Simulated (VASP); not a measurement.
# Zn2S in VASP: notebook, part 2 of 2

VASP 6.6.1. The steps go on from the part before.

## (4) Relaxation of cell and atoms, PBE

This run uses another cell than the first one, of 15.93 Å³/atom.

INCAR reads:

```
SYSTEM = Zn2S
ALGO = Normal
EDIFF = 1E-7
EDIFFG = -0.04
ENCUT = 500
GGA = PE
GGA_COMPAT = .FALSE.
IBRION = 2
ISIF = 3
ISMEAR = 0
LASPH = .TRUE.
LCHARG = .FALSE.
LREAL = .FALSE.
LWAVE = .FALSE.
NELM = 120
NELMIN = 4
NSW = 90
PREC = Accurate
SIGMA = 0.1
```

KPOINTS reads:

```
k-points
0
G
  6 6 6
  0 0 0
```

POSCAR reads:

```
Zn2S
1.0
    4.2533237215      0.0000000000      0.0000000000
   -2.1266618608      3.6834863934      0.0000000000
    0.0000000000      0.0000000000      3.0501599947
Zn S
2 1
Direct
    0.3333333333      0.6666666667      0.4783000000
    0.6666666667      0.3333333333      0.5217000000
    0.0000000000      0.0000000000      0.0000000000
```

The run is started by

```bash
$ cat potpaw_PBE.64/Zn/POTCAR potpaw_PBE.64/S/POTCAR > POTCAR
$ mpirun -np 1 vasp_std > vasp.out
```

Run time: 14 min. Hardware: 1 thread of Intel Xeon 8259CL, shared host; peak memory 0.19 GiB.

Results (log left out):

```
Free energy                           : -6.9175 eV
Relaxed volume                        : 17.07 Å³/atom
Relaxed cell                          : a = 3.576 Å, b = 3.576 Å, c = 4.626 Å, α = 90.00°, β = 90.00°, γ = 120.00°
Space group after relaxing (to 0.1 Å) : P-3m1 (No. 164)
Energy gained by relaxing             : 594.9 meV/atom
Ionic steps                           : 35
Pressure after relaxing               : 0.0 GPa
Largest force after relaxing          : 0.011 eV/Å
Band gap on the k mesh                : zero (bands 15 and 16 overlap by 3.01 eV)
```

Forces in eV/Å, atoms in the order of the input:
```
Zn   0.000  0.000  0.011
Zn   0.000  0.000 -0.011
S    0.000  0.000  0.000
```

Step by step:
| step | energy change (eV) | largest force (eV/Å) | pressure (GPa) | volume (Å³) |
| --- | --- | --- | --- | --- |
| 1 | 0.0000 | 0.1585 | 7.43 | 47.79 |
| 2 | -0.1591 | 0.1527 | 0.03 | 53.06 |
| 3 | -0.1671 | 0.1557 | -2.54 | 55.75 |
| 4 | -0.2841 | 0.2164 | -3.65 | 57.82 |
| 5 | -0.3047 | 0.2516 | -3.99 | 58.74 |
| 6 | -0.3819 | 0.3546 | -0.36 | 54.85 |
| 7 | -0.3836 | 0.3744 | 0.35 | 54.24 |
| 8 | -0.3992 | 0.4320 | 0.42 | 54.15 |
| 9 | -0.4593 | 0.5819 | 0.52 | 53.89 |
| 10 | -0.6256 | 0.7596 | 0.53 | 53.36 |
| 11 | -0.9847 | 0.4672 | 0.89 | 52.29 |
| 12 | -0.5265 | 1.4754 | 12.11 | 50.11 |
| 13 | -1.0735 | 0.0306 | 2.03 | 51.74 |
| 14 | -1.0746 | 0.1093 | 2.26 | 51.66 |
| 15 | -1.0827 | 0.1677 | 2.28 | 51.73 |
| 16 | -1.0976 | 0.3488 | 2.47 | 51.93 |
| 17 | -1.0880 | 0.6794 | 3.45 | 52.30 |
| 18 | -1.0990 | 0.4714 | 2.76 | 52.06 |
| 19 | -1.1205 | 0.4713 | 2.42 | 52.38 |
| 20 | -1.1847 | 0.4679 | 1.36 | 53.35 |
| 21 | -1.2995 | 0.4719 | -0.67 | 55.25 |
| 22 | -1.4318 | 0.4302 | -4.27 | 58.97 |
| 23 | -1.4938 | 0.4487 | -4.36 | 58.57 |
| 24 | -1.6180 | 0.4574 | -4.91 | 57.22 |
| 25 | -1.6331 | 0.4763 | -5.33 | 56.57 |
| 26 | -1.7085 | 0.5549 | -2.67 | 53.94 |
| 27 | -1.7376 | 0.6216 | 0.38 | 51.57 |
| 28 | -1.7382 | 0.6331 | 0.98 | 51.15 |
| 29 | -1.7609 | 0.4545 | 0.78 | 51.03 |
| 30 | -1.7829 | 0.0359 | 0.48 | 50.72 |
| 31 | -1.7831 | 0.0016 | 0.50 | 50.74 |
| 32 | -1.7843 | 0.0016 | 0.04 | 51.08 |
| 33 | -1.7843 | 0.0017 | -0.37 | 51.40 |
| 34 | -1.7844 | 0.0017 | -0.22 | 51.28 |
| 35 | -1.7847 | 0.0107 | 0.02 | 51.22 |

Final structure:
```
Zn S
1.0
     3.57563    0.00000    0.00000
    -1.78781    3.09659    0.00000
     0.00000    0.00000    4.62608
Zn S
2 1
Direct
  0.33333 0.66667 0.30859
  0.66667 0.33333 0.69141
  0.00000 0.00000 0.00000
```

Levels at points of the mesh, in eV from the Fermi level:
| k point | band 12 | band 13 | band 14 | band 15 | band 16 | band 17 | band 18 | band 19 |
| --- | --- | --- | --- | --- | --- | --- | --- | --- |
| (0.00, 0.00, 0.00) | -4.83 | -4.61 | -1.27 | -1.27 | 3.49 | 5.16 | 5.16 | 6.81 |
| (0.50, 0.00, 0.00) | -6.20 | -3.04 | -2.70 | -0.79 | -0.03 | 1.48 | 4.82 | 6.79 |
| (0.00, 0.00, 0.50) | -6.63 | -1.31 | -1.31 | 0.11 | 1.78 | 6.40 | 6.40 | 7.98 |
| (0.50, 0.00, 0.50) | -5.88 | -4.68 | -3.16 | -2.16 | 2.46 | 2.56 | 3.79 | 8.07 |

Caveat: a cell axis changed by over 15 % at a fixed basis, so the end point is rough.

## (5) Single point, PBE

This run uses another cell than the first one, of 18.21 Å³/atom.

INCAR reads:

```
SYSTEM = Zn2S
PREC = Accurate ; ENCUT = 500
EDIFF = 1E-6 ; ISMEAR = 0
SIGMA = 0.1 ; LREAL = .False.
LASPH = .True. ; NELM = 120
ALGO = Normal ; ISIF = 2
LWAVE = .False. ; LCHARG = .True.
GGA = PE ; LELF = .True.
LVHAR = .True. ; NBANDS = 22
GGA_COMPAT = .False.
```

KPOINTS reads:

```
Automatic mesh
0
Gamma
  12 12 14
  0 0 0
```

POSCAR reads:

```
Zn2S
1.0
    4.2024366009      0.0000000000      0.0000000000
   -2.1012183004      3.6394168542      0.0000000000
    0.0000000000      0.0000000000      3.5719943543
Zn S
2 1
Direct
    0.3333333333      0.6666666667      0.5000000000
    0.6666666667      0.3333333333      0.5000000000
    0.0000000000      0.0000000000      0.0000000000
```

Potentials or basis: VASP PAW PBE potentials, release 64 (Zn, S).

The run is started by

```bash
$ cat potpaw_PBE.64/Zn/POTCAR potpaw_PBE.64/S/POTCAR > POTCAR
$ mpirun -np 1 vasp_std > vasp.out
```

OUTCAR:

```text
SYSTEM = Zn2S
   PREC = Accurate
   ENCUT = 500
   EDIFF = 1E-6
   ISMEAR = 0
   LREAL = .False.
   LASPH = .True.
   NELM = 120
   ISIF = 2
   GGA = PE

 ion  position               nearest neighbor table
   1  0.333  0.667  0.500-   2 2.43   2 2.43   2 2.43
   2  0.667  0.333  0.500-   1 2.43   1 2.43   1 2.43
   3  0.000  0.000  0.000-

  LATTYP: Found a hexagonal cell.
 ALAT       =     4.2024366009
 C/A-ratio  =     0.8499817352

  Lattice vectors:

 A1 = (   4.2024366009,   0.0000000000,   0.0000000000)
[... 194 lines left out ...]
      6      -4.2443      2.00000
[... 589 lines left out ...]
     21      12.3529      0.00000
     22      12.3696      0.00000

 [... further k-points ...]
[... 5 lines left out ...]
  --------------------------------------------------------------------------------------
  -------------------------------------------------------------------------------------
  Total        0.1364381      0.1364381      0.0747791      0.0000000     -0.0000000      0.0000000
  in kB        4.0013115      4.0013115      2.1930420      0.0000000     -0.0000000      0.0000000
  external PRESSURE =       3.3985550 kB  Pullay stress =       0.0000000 kB

 VOLUME and BASIS-vectors are now :
 -----------------------------------------------------------------------------
  energy-cutoff  :      500.00
  volume of cell :       54.63
      direct lattice vectors                 reciprocal lattice vectors
     4.202436601  0.000000000  0.000000000     0.237957189  0.137384647  0.000000000
    -2.101218300  3.639416854  0.000000000     0.000000000  0.274769294  0.000000000
     0.000000000  0.000000000  3.571994354     0.000000000  0.000000000  0.279955650

 POSITION                                       TOTAL-FORCE (eV/Angst)
 -----------------------------------------------------------------------------------
     -0.00000      2.42628      1.78600        -0.000000      0.000000      0.000000
      2.10122      1.21314      1.78600         0.000000      0.000000      0.000000
      0.00000      0.00000      0.00000         0.000000      0.000000      0.000000
 -----------------------------------------------------------------------------------
    total drift:                               -0.000000      0.000000      0.000000

  FREE ENERGIE OF THE ION-ELECTRON SYSTEM (eV)
  ---------------------------------------------------
  free  energy   TOTEN  =        -5.4659726326 eV

  energy  without entropy=       -5.4572041875  energy(sigma->0) =       -5.46158841
```

It took 2.8 min on 1 thread of Intel Xeon 8259CL, shared host; peak memory 0.28 GiB.

What came out:

```
Free energy            : -5.4660 eV
Pressure               : 0.3 GPa
Band gap on the k mesh : zero (bands 15 and 16 overlap by 4.14 eV)
```

## (6) Single point, PBE+D3(BJ)

This run uses another cell than the first one, of 18.21 Å³/atom.

INCAR reads:

```
SYSTEM = Zn2S
ALGO = Normal
EDIFF = 1E-6
ENCUT = 500
GGA = PE
GGA_COMPAT = .False.
ISIF = 2
ISMEAR = 0
IVDW = 12
LASPH = .True.
LCHARG = .True.
LELF = .True.
LREAL = .False.
LVHAR = .True.
LWAVE = .False.
NBANDS = 22
NELM = 120
PREC = Accurate
SIGMA = 0.1
```

KPOINTS reads:

```
k-points
0
Gamma
  12 12 14
  0 0 0
```

POSCAR is that of step 5.

Potentials or basis: VASP PAW PBE potentials, release 64 (Zn, S).

The run is started by

```bash
$ cat potpaw_PBE.64/Zn/POTCAR potpaw_PBE.64/S/POTCAR > POTCAR
$ mpirun -np 1 vasp_std > vasp.out
```

Run time: 3.1 min. Hardware: 1 thread of Intel Xeon 8259CL, shared host; peak memory 0.29 GiB.

The run converged. Its results:

```
Free energy                : -6.4744 eV
Pressure                   : -2.6 GPa
Band gap on the k mesh     : zero (bands 15 and 16 overlap by 4.14 eV)
Dispersion energy per atom : -0.336 eV
```

Stress tensor (GPa, compression positive):
```
-2.60  0.00  0.00
 0.00 -2.60  0.00
 0.00  0.00 -2.72
```

Levels at points of the mesh, in eV from the Fermi level:
| k point | band 12 | band 13 | band 14 | band 15 | band 16 | band 17 | band 18 | band 19 |
| --- | --- | --- | --- | --- | --- | --- | --- | --- |
| (0.00, 0.00, 0.00) | -4.53 | -2.10 | -2.10 | -1.81 | 2.23 | 2.23 | 4.25 | 5.46 |
| (0.50, 0.00, 0.00) | -6.10 | -3.42 | -2.24 | -0.99 | 1.72 | 4.50 | 4.68 | 5.14 |
| (0.00, 0.00, 0.50) | -6.37 | -1.56 | -1.56 | 0.66 | 0.71 | 4.01 | 4.01 | 5.74 |
| (0.50, 0.00, 0.50) | -4.98 | -4.01 | -3.59 | -1.79 | 1.14 | 1.30 | 2.32 | 5.91 |

## (7) Summary

```tsv
task	level	cell	k mesh	gap on the mesh (eV)	pressure (GPa)	largest force (eV/Å)
single point	PBE	a = 4.487, b = 4.487, c = 2.852 Å, angles 90.0, 90.0, 120.0°, 3 atoms, atomic positions A	6 × 6 × 6	none	2.7	-
single point	PBE	a = 4.253, b = 4.253, c = 3.050 Å, angles 90.0, 90.0, 120.0°, 3 atoms, atomic positions B	6 × 6 × 6	none	7.4	0.16
relaxation of cell and atoms	PBE	relaxed from a = 4.253, b = 4.253, c = 3.050 Å, angles 90.0, 90.0, 120.0°, 3 atoms, atomic positions B	6 × 6 × 6	none	0.0	0.01
single point	PBE	a = 4.202, b = 4.202, c = 3.572 Å, angles 90.0, 90.0, 120.0°, 3 atoms, atomic positions A	12 × 12 × 14	none	0.3	-
single point	PBE+D3(BJ)	a = 4.202, b = 4.202, c = 3.572 Å, angles 90.0, 90.0, 120.0°, 3 atoms, atomic positions A	12 × 12 × 14	none	-2.6	-
```

Alike in all rows: potentials or basis VASP PAW PBE potentials, release 64 (Zn, S); no spin polarisation; cutoff (eV) 500; smearing gaussian 0.1 eV.

Caveats: some runs use coarse meshes; the cell stands under pressure (at least some runs); a cell axis changed by over 15 % at a fixed basis, so the end point is rough (at least some runs).

Absolute energies hang on the potentials; compare differences alone.
